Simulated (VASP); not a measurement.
# Ca2YAlC6N6 (Fm-3m) in VASP: notebook

The runs below take Ca2YAlC6N6 through single point, relaxation of cell and atoms, with PBE.

Program: VASP 6.6.1. These are calculated values, not measurements. Logs are shortened: lines on timing, memory, paths and dates and some standing lists are left out, and cuts for length are marked.

**1. The cell of the first run**

It takes space group Fm-3m (No. 225, cubic). The conventional cell has a = 10.477 Å, b = 10.477 Å, c = 10.477 Å, α = 90.00°, β = 90.00°, γ = 90.00°. Ca (site symmetry -43m) has 12 C at 3.74 Å and 12 N at 3.76 Å and 4 Y at 4.54 Å and 4 Al at 4.54 Å within 4.9 Å. Within 2.8 Å of Y (site symmetry m-3m) lie 6 C at 2.11 Å. Al (site symmetry m-3m) has 6 N at 1.96 Å within 2.6 Å. C (site symmetry 4mm) has 1 N at 1.17 Å within 1.6 Å. Within 1.6 Å of N (site symmetry 4mm) lie 1 C at 1.17 Å.

**2. Single point, PBE**

INCAR reads:

```
SYSTEM = Ca2YAlC6N6
PREC = Accurate ; ENCUT = 520
EDIFF = 1E-6 ; ISMEAR = 0
SIGMA = 0.1 ; LREAL = Auto
LASPH = .TRUE. ; NELM = 60
ALGO = Normal ; ISIF = 2
LWAVE = .FALSE. ; LCHARG = .TRUE.
GGA = PE ; LELF = .TRUE.
LVHAR = .TRUE. ; NBANDS = 58
```

KPOINTS reads:

```
Automatic mesh
0
G
  4 4 4
  0 0 0
```

POSCAR reads:

```
Ca2YAlC6N6
1.0
    0.0000000000      5.2385000000      5.2385000000
    5.2385000000      0.0000000000      5.2385000000
    5.2385000000      5.2385000000      0.0000000000
Ca Y Al C N
2 1 1 6 6
Direct
    0.2500000000      0.2500000000      0.2500000000
    0.7500000000      0.7500000000      0.7500000000
    0.0000000000      0.0000000000      0.0000000000
    0.5000000000      0.5000000000      0.5000000000
    0.7989882600      0.2010117400      0.2010117400
    0.2010117400      0.7989882600      0.2010117400
    0.2010117400      0.2010117400      0.7989882600
    0.2010117400      0.7989882600      0.7989882600
    0.7989882600      0.2010117400      0.7989882600
    0.7989882600      0.7989882600      0.2010117400
    0.6873150700      0.3126849300      0.3126849300
    0.3126849300      0.6873150700      0.3126849300
    0.3126849300      0.3126849300      0.6873150700
    0.3126849300      0.6873150700      0.6873150700
    0.6873150700      0.3126849300      0.6873150700
    0.6873150700      0.6873150700      0.3126849300
```

Potentials or basis: VASP PAW PBE potentials, release 64 (Ca_sv, Y_sv, Al, C, N).

Launch:

```
> cat potpaw_PBE.64/Ca_sv/POTCAR potpaw_PBE.64/Y_sv/POTCAR potpaw_PBE.64/Al/POTCAR potpaw_PBE.64/C/POTCAR potpaw_PBE.64/N/POTCAR > POTCAR
> mpirun -np 1 vasp_std > vasp.out
```

OUTCAR:

```text
SYSTEM = Ca2YAlC6N6
   PREC = Accurate
   ENCUT = 520
   EDIFF = 1E-6
   ISMEAR = 0
   LREAL = Auto
   LASPH = .TRUE.
   NELM = 60
   ISIF = 2
   GGA = PE

 ion  position               nearest neighbor table
   1  0.250  0.250  0.250-
   2  0.750  0.750  0.750-
   3  0.000  0.000  0.000-   5 2.11   6 2.11   7 2.11   8 2.11   9 2.11  10 2.11
   4  0.500  0.500  0.500-  11 1.96  12 1.96  13 1.96  14 1.96  15 1.96  16 1.96
   5  0.799  0.201  0.201-  11 1.17   3 2.11
   6  0.201  0.799  0.201-  12 1.17   3 2.11
   7  0.201  0.201  0.799-  13 1.17   3 2.11
   8  0.201  0.799  0.799-  14 1.17   3 2.11
   9  0.799  0.201  0.799-  15 1.17   3 2.11
  10  0.799  0.799  0.201-  16 1.17   3 2.11
  11  0.687  0.313  0.313-   5 1.17   4 1.96
  12  0.313  0.687  0.313-   6 1.17   4 1.96
  13  0.313  0.313  0.687-   7 1.17   4 1.96
  14  0.313  0.687  0.687-   8 1.17   4 1.96
  15  0.687  0.313  0.687-   9 1.17   4 1.96
  16  0.687  0.687  0.313-  10 1.17   4 1.96

  LATTYP: Found a face centered cubic cell.
 ALAT       =    10.4770000000

  Lattice vectors:

 A1 = (   0.0000000000,   5.2385000000,   5.2385000000)
 A2 = (   5.2385000000,   0.0000000000,   5.2385000000)
 A3 = (   5.2385000000,   5.2385000000,   0.0000000000)

Analysis of symmetry for initial positions (statically):
=====================================================================
 Subroutine PRICEL returns:
 Original cell was already a primitive cell.

 Routine SETGRP: Setting up the symmetry group for a
 face centered cubic supercell.

 Subroutine GETGRP returns: Found 48 space group operations
 (whereof 48 operations were pure point group operations)
 out of a pool of 48 trial point group operations.

The static configuration has the point symmetry O_h .

Analysis of symmetry for dynamics (positions and initial velocities):
=====================================================================
 Subroutine PRICEL returns:
 Original cell was already a primitive cell.

 Routine SETGRP: Setting up the symmetry group for a
 face centered cubic supercell.

 Subroutine GETGRP returns: Found 48 space group operations
 (whereof 48 operations were pure point group operations)
 out of a pool of 48 trial point group operations.

The dynamic configuration has the point symmetry O_h .

 Subroutine INISYM returns: Found 48 space group operations
 (whereof 48 operations are pure point group operations),
 and found     1 'primitive' translations

----------------------------------------------------------------------------------------

                                     Primitive cell

  volume of cell :     287.5086

  direct lattice vectors                    reciprocal lattice vectors
     0.000000000  5.238500000  5.238500000    -0.095447170  0.095447170  0.095447170
     5.238500000  0.000000000  5.238500000     0.095447170 -0.095447170  0.095447170
     5.238500000  5.238500000  0.000000000     0.095447170  0.095447170 -0.095447170

  length of vectors
     7.408357746  7.408357746  7.408357746     0.165319348  0.165319348  0.165319348

  position of ions in fractional coordinates (direct lattice)
     0.250000000  0.250000000  0.250000000
     0.750000000  0.750000000  0.750000000
     0.000000000  0.000000000  0.000000000
     0.500000000  0.500000000  0.500000000
     0.798988260  0.201011740  0.201011740
     0.201011740  0.798988260  0.201011740
[... 8 lines left out ...]
     0.687315070  0.312684930  0.687315070
     0.687315070  0.687315070  0.312684930

  ion indices of the primitive-cell ions
   primitive index   ion index
                 1           1
                 2           2
                 3           3
                 4           4
                 5           5
                 6           6
[... 8 lines left out ...]
                15          15
                16          16

----------------------------------------------------------------------------------------

 KPOINTS: Automatic mesh

Automatic generation of k-mesh.
 Grid dimensions read from file:
 generate k-points for:    4    4    4

 Generating k-lattice:

  Cartesian coordinates                     Fractional coordinates (reciprocal lattice)
    -0.023861792  0.023861792  0.023861792     0.250000000  0.000000000  0.000000000
     0.023861792 -0.023861792  0.023861792     0.000000000  0.250000000  0.000000000
     0.023861792  0.023861792 -0.023861792     0.000000000  0.000000000  0.250000000

  Length of vectors
     0.041329837  0.041329837  0.041329837

  Shift w.r.t. Gamma in fractional coordinates (k-lattice)
     0.000000000  0.000000000  0.000000000

 Subroutine IBZKPT returns following result:
 ===========================================

 Found      8 irreducible k-points:

 Following reciprocal coordinates:
            Coordinates               Weight
  0.000000  0.000000  0.000000      1.000000
  0.250000  0.000000  0.000000      8.000000
  0.500000  0.000000  0.000000      4.000000
  0.250000  0.250000  0.000000      6.000000
  0.500000  0.250000  0.000000     24.000000
 -0.250000  0.250000  0.000000     12.000000
  0.500000  0.500000  0.000000      3.000000
 -0.250000  0.500000  0.250000      6.000000
   k-points           NKPTS =      8   k-points in BZ     NKDIM =      8   number of bands    NBANDS=     58
   number of dos      NEDOS =    301   number of ions     NIONS =     16
   total plane-waves  NPLWV = 175616
   dimension x,y,z NGX =    56 NGY =   56 NGZ =   56
   dimension x,y,z NGXF=   112 NGYF=  112 NGZF=  112
   ions per type =               2   1   1   6   6
   NGX,Y,Z   is equivalent  to a cutoff of  12.57, 12.57, 12.57 a.u.
   NGXF,Y,Z  is equivalent  to a cutoff of  25.13, 25.13, 25.13 a.u.
 SYSTEM =  Ca2YAlC6N6
   PREC   = accura    normal or accurate (medium, high low for compatibility)
   ISTART =      0    job   : 0-new  1-cont  2-samecut
   ICHARG =      2    charge: 1-file 2-atom 10-const
   ISPIN  =      1    spin polarized calculation?
   LNONCOLLINEAR =      F non collinear calculations
   LSORBIT =      F    spin-orbit coupling
   LASPH  =      T    aspherical Exc in radial PAW
   ENCUT  =  520.0 eV  38.22 Ry    6.18 a.u.  13.77 13.77 13.77*2*pi/ulx,y,z
   NELM   =     60;   NELMIN=  2; NELMDL= -5     # of ELM steps
   EDIFF  = 0.1E-05   stopping-criterion for ELM
   LREAL  =      T    real-space projection
   EDIFFG = 0.1E-04   stopping-criterion for IOM
   NSW    =      0    number of steps for IOM
   IBRION =     -1    ionic relax: 0-MD 1-quasi-New 2-CG
   NFREE  =      0    steps in history (QN), initial steepest desc. (CG)
   ISIF   =      2    stress and relaxation
   ISYM   =      2    0-nonsym 1-usesym 2-fastsym
   POTIM  = 0.5000    time-step for ionic-motion
   TEBEG  =    0.0;   TEEND  =   0.0 temperature during run
   PSTRESS=    0.0 pullay stress
   NELECT =      88.0000    total number of electrons
   NUPDOWN=      -1.0000    fix difference up-down
   EMIN   =  10.00;   EMAX   =-10.00  energy-range for DOS
   EFERMI =   0.00;   METHOD = LEGACY
   ISMEAR =     0;   SIGMA  =   0.10  broadening in eV -4-tet -1-fermi 0-gaus
   EFERMI_NEDOS =   21; number of points for ismear=-14 and -15
   IALGO  =     38    algorithm
   IMIX   =      4    mixing-type and parameters
     AMIX     =   0.40;   BMIX     =  1.00
     AMIX_MAG =   1.60;   BMIX_MAG =  1.00
  volume/ion in A,a.u.               =      17.97       121.26
  Fermi-wavevector in a.u.,A,eV,Ry     =   1.103279  2.084895 16.561352  1.217225
  Thomas-Fermi vector in A             =   2.239735
   LORBIT       =      0    0 simple, 1 ext, 2 COOP (PROOUT), +10 PAW based schemes
   GGA     = PE    functional components
   LHFCALC =     F    Hartree Fock is set to
   AEXX    =    0.0000 exact exchange contribution
   IVDW    =     0    specifies the selected vdW correction
   LEPSILON=     F    determine dielectric tensor
   LRPA    =     F    only Hartree local field effects (RPA)
 non-spin polarized calculation
 Gauss-broadening in eV      SIGMA  =   0.10
  energy-cutoff  :      520.00
  volume of cell :      287.51
 maximum number of plane-waves:      7799
   NGX = 27   NGY = 27   NGZ = 27

 number of electron      88.0000009 magnetization

 Free energy of the ion-electron system (eV)
  ---------------------------------------------------
  ext. energy  EPLUGINS =         0.00000000
  ---------------------------------------------------
  free energy    TOTEN  =      -113.02439058 eV

  energy without entropy =     -112.98054190  energy(sigma->0) =     -113.00246624

 E-fermi :   3.1196     XC(G=0):  -8.2577

 val. band max:        3.1082466339   @ k =  -0.2500   0.2500   0.0000
 cond. band min:       3.2031526226   @ k =   0.5000   0.0000   0.0000
 fundamental gap:      0.0949059887
 Fermi energy:         3.1196092176

 k-point     1 :       0.0000    0.0000    0.0000
  band No.  band energies     occupation
      1     -41.5564      2.00000
      2     -41.5562      2.00000
      3     -36.5779      2.00000
      4     -22.4843      2.00000
      5     -22.4843      2.00000
      6     -22.4843      2.00000
[... 48 lines left out ...]
     55       4.1871      0.00000
     56       4.1871      0.00000

 k-point     2 :       0.2500    0.0000    0.0000
  band No.  band energies     occupation
      1     -41.5563      2.00000
      2     -41.5563      2.00000
      3     -36.5779      2.00000
      4     -22.4841      2.00000
      5     -22.4841      2.00000
      6     -22.4841      2.00000
[... 48 lines left out ...]
     55       4.1983      0.00000
     56       4.2375      0.00000

 k-point     3 :       0.5000    0.0000    0.0000
  band No.  band energies     occupation
      1     -41.5563      2.00000
      2     -41.5563      2.00000
      3     -36.5779      2.00000
      4     -22.4838      2.00000
      5     -22.4837      2.00000
      6     -22.4836      2.00000
[... 228 lines left out ...]
 k-point     7 :       0.5000    0.5000    0.0000
  band No.  band energies     occupation
      1     -41.5563      2.00000
      2     -41.5563      2.00000
      3     -36.5779      2.00000
      4     -22.4848      2.00000
      5     -22.4846      2.00000
      6     -22.4846      2.00000
[... 48 lines left out ...]
     55       4.2963      0.00000
     56       4.3950      0.00000

 k-point     8 :      -0.2500    0.5000    0.2500
  band No.  band energies     occupation
      1     -41.5563      2.00000
      2     -41.5563      2.00000
      3     -36.5779      2.00000
      4     -22.4847      2.00000
      5     -22.4847      2.00000
      6     -22.4837      2.00000
[... 48 lines left out ...]
     55       4.2965      0.00000
     56       4.2965      0.00000
 [bands above 56 left out]

------------------------ aborting loop because EDIFF is reached ----------------------------------------

  FORCE on cell =-STRESS in cart. coord.  units (eV):
  Direction    XX          YY          ZZ          XY          YZ          ZX
  --------------------------------------------------------------------------------------
  -------------------------------------------------------------------------------------
  Total       24.2076025     24.2076025     24.2076025      0.0000000     -0.0000000      0.0000000
  in kB      134.8998670    134.8998670    134.8998670      0.0000000     -0.0000000      0.0000000
  external PRESSURE =     134.8998670 kB  Pullay stress =       0.0000000 kB

 VOLUME and BASIS-vectors are now :
 -----------------------------------------------------------------------------
  energy-cutoff  :      520.00
  volume of cell :      287.51
      direct lattice vectors                 reciprocal lattice vectors
     0.000000000  5.238500000  5.238500000    -0.095447170  0.095447170  0.095447170
     5.238500000  0.000000000  5.238500000     0.095447170 -0.095447170  0.095447170
     5.238500000  5.238500000  0.000000000     0.095447170  0.095447170 -0.095447170

 POSITION                                       TOTAL-FORCE (eV/Angst)
 -----------------------------------------------------------------------------------
      2.61925      2.61925      2.61925         0.000000      0.000000      0.000000
      7.85775      7.85775      7.85775        -0.000000     -0.000000     -0.000000
      0.00000      0.00000      0.00000         0.000000      0.000000      0.000000
      5.23850      5.23850      5.23850        -0.000000      0.000000      0.000000
      2.10600      5.23850      5.23850         2.065214      0.000000      0.000000
      5.23850      2.10600      5.23850         0.000000      2.065214      0.000000
[... 8 lines left out ...]
      5.23850      7.20100      5.23850         0.000000     -3.558792      0.000000
      5.23850      5.23850      7.20100         0.000000      0.000000     -3.558792
 -----------------------------------------------------------------------------------
    total drift:                                0.000000      0.000000      0.000000

  FREE ENERGIE OF THE ION-ELECTRON SYSTEM (eV)
  ---------------------------------------------------
  free  energy   TOTEN  =      -113.0243905850 eV

  energy  without entropy=     -112.9805418961  energy(sigma->0) =     -113.00246624
```

It took 6.4 min on 1 thread of Intel Xeon Platinum 8488C (Sapphire Rapids), shared host; peak memory 0.48 GiB.

What came out:

```yaml
Free_energy: -113.0244 eV
Pressure: 13.5 GPa
Largest_force: 3.559 eV/Å
Band_gap_on_the_k_mesh: zero (bands 44 and 45 overlap by 0.89 eV)
```

Forces on the atoms (eV/Å):
```
Ca   0.000  0.000  0.000
Ca   0.000  0.000  0.000
Y    0.000  0.000  0.000
Al   0.000  0.000  0.000
C    2.065  0.000  0.000
C    0.000  2.065  0.000
C    0.000  0.000  2.065
C   -2.065  0.000  0.000
C    0.000 -2.065  0.000
C    0.000  0.000 -2.065
N    3.559  0.000  0.000
N    0.000  3.559  0.000
N    0.000  0.000  3.559
N   -3.559  0.000  0.000
N    0.000 -3.559  0.000
N    0.000  0.000 -3.559
```

Levels at points of the mesh, in eV from the Fermi level:
| k point | band 40 | band 41 | band 42 | band 43 | band 44 | band 45 | band 46 | band 47 | band 48 | band 49 |
| --- | --- | --- | --- | --- | --- | --- | --- | --- | --- | --- |
| (0.00, 0.00, 0.00) | -3.77 | -3.77 | -3.77 | -0.63 | -0.63 | -0.63 | -0.58 | 0.36 | 0.36 | 0.50 |
| (0.50, 0.00, 0.00) | -3.90 | -3.36 | -3.36 | -0.03 | 0.08 | 0.08 | 0.20 | 0.49 | 0.62 | 0.62 |
| (0.50, 0.50, 0.00) | -3.51 | -3.51 | -3.36 | -0.55 | 0.26 | 0.49 | 0.49 | 0.58 | 0.73 | 0.78 |

Caveat: the cell stands under pressure; forces of over 1 eV/Å act on the atoms, so gaps and moduli don't describe the material at rest.

**3. Single point, PBE**

This run uses another cell than the first one, of 22.05 Å³/atom.

INCAR reads:

```
SYSTEM = Ca2YAlC6N6
PREC = Accurate ; ENCUT = 520
EDIFF = 1E-6 ; ISMEAR = 0
SIGMA = 0.1 ; LREAL = Auto
LASPH = .TRUE. ; NELM = 80
ALGO = Normal ; ISIF = 2
LWAVE = .FALSE. ; LCHARG = .FALSE.
GGA = PE ; NBANDS = 58
```

KPOINTS reads:

```
regular mesh
0
G
  4 4 4
  0 0 0
```

POSCAR reads:

```
Ca2YAlC6N6
1.0
    0.0000000000      5.6080300340      5.6080300340
    5.6080300340      0.0000000000      5.6080300340
    5.6080300340      5.6080300340      0.0000000000
Ca Y Al C N
2 1 1 6 6
Direct
    0.2500000000      0.2500000000      0.2500000000
    0.7500000000      0.7500000000      0.7500000000
    0.0000000000      0.0000000000      0.0000000000
    0.5000000000      0.5000000000      0.5000000000
    0.7779627809      0.2220372191      0.2220372191
    0.2220372191      0.7779627809      0.2220372191
    0.2220372191      0.2220372191      0.7779627809
    0.2220372191      0.7779627809      0.7779627809
    0.7779627809      0.2220372191      0.7779627809
    0.7779627809      0.7779627809      0.2220372191
    0.6729394262      0.3270605738      0.3270605738
    0.3270605738      0.6729394262      0.3270605738
    0.3270605738      0.3270605738      0.6729394262
    0.3270605738      0.6729394262      0.6729394262
    0.6729394262      0.3270605738      0.6729394262
    0.6729394262      0.6729394262      0.3270605738
```

Potentials or basis: VASP PAW PBE potentials, release 64 (Ca_sv, Y_sv, Al, C, N).

Launch:

```
> cat potpaw_PBE.64/Ca_sv/POTCAR potpaw_PBE.64/Y_sv/POTCAR potpaw_PBE.64/Al/POTCAR potpaw_PBE.64/C/POTCAR potpaw_PBE.64/N/POTCAR > POTCAR
> mpirun -np 1 vasp_std > vasp.out
```

Wall time 5.9 min (1 thread of Intel Xeon Platinum 8488C (Sapphire Rapids), shared host); peak memory 0.56 GiB.

The run converged. Its results:

* Free energy: -117.7438 eV
* Pressure: 0.3 GPa
* Largest force: 0.400 eV/Å
* Band gap on the k mesh: zero (bands 44 and 45 overlap by 0.22 eV)

Forces in eV/Å, atoms in the order of the input:
```
Ca   0.000  0.000  0.000
Ca   0.000  0.000  0.000
Y    0.000  0.000  0.000
Al   0.000  0.000  0.000
C   -0.393  0.000  0.000
C    0.000 -0.393  0.000
C    0.000  0.000 -0.393
C    0.393  0.000  0.000
C    0.000  0.393  0.000
C    0.000  0.000  0.393
N    0.400  0.000  0.000
N    0.000  0.400  0.000
N    0.000  0.000  0.400
N   -0.400  0.000  0.000
N    0.000 -0.400  0.000
N    0.000  0.000 -0.400
```

Levels at points of the mesh, in eV from the Fermi level:
```
           k point  band 40  band 41  band 42  band 43  band 44  band 45  band 46  band 47  band 48  band 49
(0.00, 0.00, 0.00)    -4.73    -4.73    -4.73    -0.48    -0.20    -0.20    -0.20     0.43     0.78     0.78
(0.50, 0.00, 0.00)    -4.83    -4.36    -4.36    -0.13    -0.03     0.33     0.33     0.78     0.88     0.88
(0.50, 0.50, 0.00)    -4.51    -4.51    -4.34    -0.44     0.02     0.62     0.62     0.86     1.07     1.09
```

(Continued in part 2 of 3.)

The gap in the log of VASP goes by the Fermi energy; the results here count the filled bands.